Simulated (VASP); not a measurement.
# SiBN2 (P4/mmm) in VASP: relaxation of cell and atoms with PBE

Aim: the relaxation of cell and atoms of SiBN2 with PBE.

All numbers are computed with VASP 6.6.1; they aren't measurements. Logs are shortened: lines on timing, memory, paths and dates and some standing lists are left out, and cuts for length are marked.

## (1) The cell of the first run

Symmetry: P4/mmm, No. 123, tetragonal system. Conventional cell: a = 3.114 Å, b = 3.114 Å, c = 4.261 Å, α = 90.00°, β = 90.00°, γ = 90.00°. Within 2.8 Å of Si (site symmetry 4/mmm) lie 6 N at 2.13 to 2.20 Å. B (site symmetry 4/mmm) has 6 N at 2.13 to 2.20 Å within 2.8 Å. Within 2.8 Å of N (site symmetry 4/mmm) lie 2 Si at 2.13 Å and 4 B at 2.20 Å. Within 2.8 Å of N (site symmetry 4/mmm) lie 2 B at 2.13 Å and 4 Si at 2.20 Å.

The cell was generated, and may not be a known phase.

## (2) Relaxation of cell and atoms, PBE

Contents of INCAR:

```
SYSTEM = SiBN2
PREC = Accurate ; ENCUT = 600
EDIFF = 1E-7 ; ISMEAR = 0
SIGMA = 0.2 ; LREAL = .False.
LASPH = .True. ; NELM = 120
ALGO = Normal ; ISIF = 3
LWAVE = .False. ; LCHARG = .False.
GGA = PE ; IBRION = 2
NSW = 36 ; EDIFFG = -0.08
GGA_COMPAT = .False. ; NELMIN = 4
```

Contents of KPOINTS:

```
Automatic mesh
0
Gamma
  6 6 5
  0 0 0
```

Contents of POSCAR:

```
SiBN2
1.0
    3.1141239800      0.0000000000      0.0000000000
    0.0000000000      3.1141239800      0.0000000000
    0.0000000000      0.0000000000      4.2608002000
Si B N
1 1 2
Direct
    0.0000000000      0.0000000000      0.0000000000
    0.5000000000      0.5000000000      0.5000000000
    0.0000000000      0.0000000000      0.5000000000
    0.5000000000      0.5000000000      0.0000000000
```

Potentials or basis: VASP PAW PBE potentials, release 64 (Si, B, N).

Launch:

```
cat potpaw_PBE.64/Si/POTCAR potpaw_PBE.64/B/POTCAR potpaw_PBE.64/N/POTCAR > POTCAR
mpirun -np 1 vasp_std > vasp.out
```

OUTCAR:

```text
SYSTEM = SiBN2
   PREC = Accurate
   ENCUT = 600
   EDIFF = 1E-7
   ISMEAR = 0
   LREAL = .False.
   LASPH = .True.
   NELM = 120
   ISIF = 3
   GGA = PE
   IBRION = 2
   NSW = 36
   EDIFFG = -0.08
   NELMIN = 4

 ion  position               nearest neighbor table
   1  0.000  0.000  0.000-   3 2.13   3 2.13   4 2.20   4 2.20   4 2.20   4 2.20
   2  0.500  0.500  0.500-
   3  0.000  0.000  0.500-   1 2.13   1 2.13
   4  0.500  0.500  0.000-   1 2.20   1 2.20   1 2.20   1 2.20

  LATTYP: Found a simple tetragonal cell.
 ALAT       =     3.1141239800
 C/A-ratio  =     1.3682179089

  Lattice vectors:

 A1 = (   3.1141239800,   0.0000000000,   0.0000000000)
 A2 = (   0.0000000000,   3.1141239800,   0.0000000000)
 A3 = (   0.0000000000,   0.0000000000,   4.2608002000)

Analysis of symmetry for initial positions (statically):
=====================================================================
 Subroutine PRICEL returns:
 Original cell was already a primitive cell.

 Routine SETGRP: Setting up the symmetry group for a
 simple tetragonal supercell.

 Subroutine GETGRP returns: Found 16 space group operations
 (whereof 16 operations were pure point group operations)
 out of a pool of 16 trial point group operations.

The static configuration has the point symmetry D_4h.

Analysis of symmetry for dynamics (positions and initial velocities):
=====================================================================
 Subroutine PRICEL returns:
 Original cell was already a primitive cell.

 Routine SETGRP: Setting up the symmetry group for a
 simple tetragonal supercell.

 Subroutine GETGRP returns: Found 16 space group operations
 (whereof 16 operations were pure point group operations)
 out of a pool of 16 trial point group operations.

The dynamic configuration has the point symmetry D_4h.

 Subroutine INISYM returns: Found 16 space group operations
 (whereof 16 operations are pure point group operations),
 and found     1 'primitive' translations

----------------------------------------------------------------------------------------

                                     Primitive cell

  volume of cell :      41.3203

  direct lattice vectors                    reciprocal lattice vectors
     3.114123980  0.000000000  0.000000000     0.321117594  0.000000000  0.000000000
     0.000000000  3.114123980  0.000000000     0.000000000  0.321117594  0.000000000
     0.000000000  0.000000000  4.260800200     0.000000000  0.000000000  0.234697698

  length of vectors
     3.114123980  3.114123980  4.260800200     0.321117594  0.321117594  0.234697698

  position of ions in fractional coordinates (direct lattice)
     0.000000000  0.000000000  0.000000000
     0.500000000  0.500000000  0.500000000
     0.000000000  0.000000000  0.500000000
[... 75 lines left out ...]
   LNONCOLLINEAR =      F non collinear calculations
   LSORBIT =      F    spin-orbit coupling
   LASPH  =      T    aspherical Exc in radial PAW
   ENCUT  =  600.0 eV  44.10 Ry    6.64 a.u.   6.22  6.22  8.51*2*pi/ulx,y,z
   NELM   =    120;   NELMIN=  4; NELMDL= -5     # of ELM steps
   EDIFF  = 0.1E-06   stopping-criterion for ELM
   LREAL  =      F    real-space projection
   EDIFFG = -.8E-01   stopping-criterion for IOM
   NSW    =     36    number of steps for IOM
   IBRION =      2    ionic relax: 0-MD 1-quasi-New 2-CG
   NFREE  =      1    steps in history (QN), initial steepest desc. (CG)
   ISIF   =      3    stress and relaxation
   ISYM   =      2    0-nonsym 1-usesym 2-fastsym
   POTIM  = 0.5000    time-step for ionic-motion
   TEBEG  =    0.0;   TEEND  =   0.0 temperature during run
   PSTRESS=    0.0 pullay stress
   NELECT =      17.0000    total number of electrons
   NUPDOWN=      -1.0000    fix difference up-down
   EMIN   =  10.00;   EMAX   =-10.00  energy-range for DOS
   EFERMI =   0.00;   METHOD = LEGACY
   ISMEAR =     0;   SIGMA  =   0.20  broadening in eV -4-tet -1-fermi 0-gaus
   EFERMI_NEDOS =   21; number of points for ismear=-14 and -15
   IALGO  =     38    algorithm
   IMIX   =      4    mixing-type and parameters
     AMIX     =   0.40;   BMIX     =  1.00
     AMIX_MAG =   1.60;   BMIX_MAG =  1.00
  volume/ion in A,a.u.               =      10.33        69.71
  Fermi-wavevector in a.u.,A,eV,Ry     =   1.217597  2.300924 20.171207  1.482542
  Thomas-Fermi vector in A             =   2.352912
   LORBIT       =      0    0 simple, 1 ext, 2 COOP (PROOUT), +10 PAW based schemes
   GGA     = PE    functional components
   LHFCALC =     F    Hartree Fock is set to
   AEXX    =    0.0000 exact exchange contribution
   IVDW    =     0    specifies the selected vdW correction
   LEPSILON=     F    determine dielectric tensor
   LRPA    =     F    only Hartree local field effects (RPA)
 conjugate gradient relaxation of ions
 non-spin polarized calculation
 Gauss-broadening in eV      SIGMA  =   0.20
  energy-cutoff  :      600.00
  volume of cell :       41.32
 maximum number of plane-waves:      1396
 NGX is ok and might be reduce to    28
   NGX = 13   NGY = 13   NGZ = 17

--------------------------------------- Ionic step        1  -------------------------------------------

 number of electron      16.9999999 magnetization

 Free energy of the ion-electron system (eV)
  ---------------------------------------------------
  ext. energy  EPLUGINS =         0.00000000
  ---------------------------------------------------
  free energy    TOTEN  =       -24.44565330 eV

  energy without entropy =      -24.42703500  energy(sigma->0) =      -24.43634415

 E-fermi :   6.8970     XC(G=0): -11.2115

 val. band max:        6.8211209258   @ k =   0.1667   0.1667   0.2000
 cond. band min:       6.9026734031   @ k =   0.1667   0.0000   0.4000
 fundamental gap:      0.0815524772
 Fermi energy:         6.8969674482

 k-point     1 :       0.0000    0.0000    0.0000
  band No.  band energies     occupation
      1     -10.8234      2.00000
      2      -7.1899      2.00000
      3      -1.1197      2.00000
      4       2.1868      2.00000
      5       2.1868      2.00000
      6       3.2554      2.00000
      7       4.4721      2.00000
      8       4.9781      2.00000
      9       4.9781      2.00000
     10       5.3197      2.00000
     11      11.4960      0.00000
     12      12.9206      0.00000
[... 572 lines left out ...]
--------------------------------------- Ionic step        7  -------------------------------------------

 number of electron      17.0000000 magnetization

 Free energy of the ion-electron system (eV)
  ---------------------------------------------------
  ext. energy  EPLUGINS =         0.00000000
  ---------------------------------------------------
  free energy    TOTEN  =       -26.71778311 eV

  energy without entropy =      -26.70819793  energy(sigma->0) =      -26.71299052

 E-fermi :  12.7501     XC(G=0): -12.7703

 val. band max:       12.6994728902   @ k =   0.1667   0.0000   0.4000
 cond. band min:      12.8545012266   @ k =   0.5000   0.1667   0.2000
 fundamental gap:      0.1550283364
 Fermi energy:        12.7501229246

 k-point     1 :       0.0000    0.0000    0.0000
  band No.  band energies     occupation
      1     -10.0893      2.00000
      2      -4.0453      2.00000
      3       0.3322      2.00000
      4       4.7380      2.00000
      5       4.7380      2.00000
      6       7.8891      2.00000
      7       8.9152      2.00000
      8       8.9781      2.00000
      9       8.9781      2.00000
     10      13.7081      0.00000
     11      14.6765      0.00000
     12      19.4777      0.00000
[... 376 lines left out ...]
  FREE ENERGIE OF THE ION-ELECTRON SYSTEM (eV)
  ---------------------------------------------------
  free  energy   TOTEN  =       -26.7177831118 eV

  energy  without entropy=      -26.7081979346  energy(sigma->0) =      -26.71299052

 reached required accuracy - stopping structural energy minimisation
```

OSZICAR:

```text
N       E                     dE             d eps       ncg     rms          rms(c)
DAV:   1     0.574970853387E+02    0.57497E+02   -0.86142E+03   720   0.137E+03
DAV:   2    -0.208710462847E+02   -0.78368E+02   -0.72292E+02   952   0.253E+02
DAV:   3    -0.260520045471E+02   -0.51810E+01   -0.50530E+01   956   0.665E+01
[... 68 lines left out ...]
DAV:   3    -0.267178293233E+02    0.30118E-03   -0.92571E-04   996   0.295E-01    0.434E-02
DAV:   4    -0.267177946420E+02    0.34681E-04   -0.29429E-04  1028   0.180E-01    0.217E-02
DAV:   5    -0.267177822241E+02    0.12418E-04   -0.49120E-05   992   0.810E-02    0.554E-03
DAV:   6    -0.267177830546E+02   -0.83048E-06   -0.80967E-06   896   0.283E-02    0.560E-03
DAV:   7    -0.267177831118E+02   -0.57194E-07   -0.18923E-07   596   0.623E-03
   7 F= -.26717783E+02 E0= -.26712991E+02  d E =-.492837E-03
```

It took 80 s on 1 thread of Intel Xeon 8481C, shared host; peak memory 0.18 GiB.

Results:

```
Free energy                           : -26.7178 eV
Relaxed volume                        : 7.34 Å³/atom
Relaxed cell                          : a = 2.810 Å, b = 2.810 Å, c = 3.720 Å, α = 90.00°, β = 90.00°, γ = 90.00°
Space group after relaxing (to 0.1 Å) : P4/mmm (No. 123)
Energy gained by relaxing             : 568.0 meV/atom
Ionic steps                           : 7
Pressure after relaxing               : 0.3 GPa
Band gap on the k mesh                : zero (an odd number of electrons rules out a gap without spin polarisation)
```

Stress tensor (GPa, compression positive):
```
0.09 0.00 0.00
0.00 0.09 0.00
0.00 0.00 0.87
```

The path:
```tsv
step	energy change (eV)	largest force (eV/Å)	pressure (GPa)	volume (Å³)
1	0.0000	0.0000	-44.18	41.32
2	-1.9899	0.0000	34.49	26.51
3	-2.2681	0.0000	-0.27	29.36
4	-2.2673	0.0000	1.76	29.15
5	-2.2716	0.0000	-0.93	29.47
6	-2.2716	0.0000	-0.93	29.47
7	-2.2721	0.0000	0.35	29.36
```

Final structure:
```
Si B N
1.0
     2.80958    0.00000    0.00000
     0.00000    2.80958    0.00000
     0.00000    0.00000    3.71965
Si B N
1 1 2
Direct
  0.00000 0.00000 0.00000
  0.50000 0.50000 0.50000
  0.00000 0.00000 0.50000
  0.50000 0.50000 0.00000
```

Levels at points of the mesh, in eV from the Fermi level:
```
           k point  band 6  band 7  band 8  band 9  band 10  band 11  band 12
(0.00, 0.00, 0.00)   -4.86   -3.83   -3.77   -3.77     0.96     1.93     6.73
(0.50, 0.00, 0.00)   -9.03   -6.01   -4.14    0.94     1.23     2.70     5.32
(0.50, 0.50, 0.00)   -8.04   -6.73   -6.73   -3.19    -2.60     3.19     3.19
```

Caveat: the volume moved by over 15 % at a fixed basis, so the end points are rough; an odd number of electrons without spin polarisation forces a metal; a magnetic or distorted state may lie lower.

The gap in the log of VASP goes by the Fermi energy; the results here count the filled bands.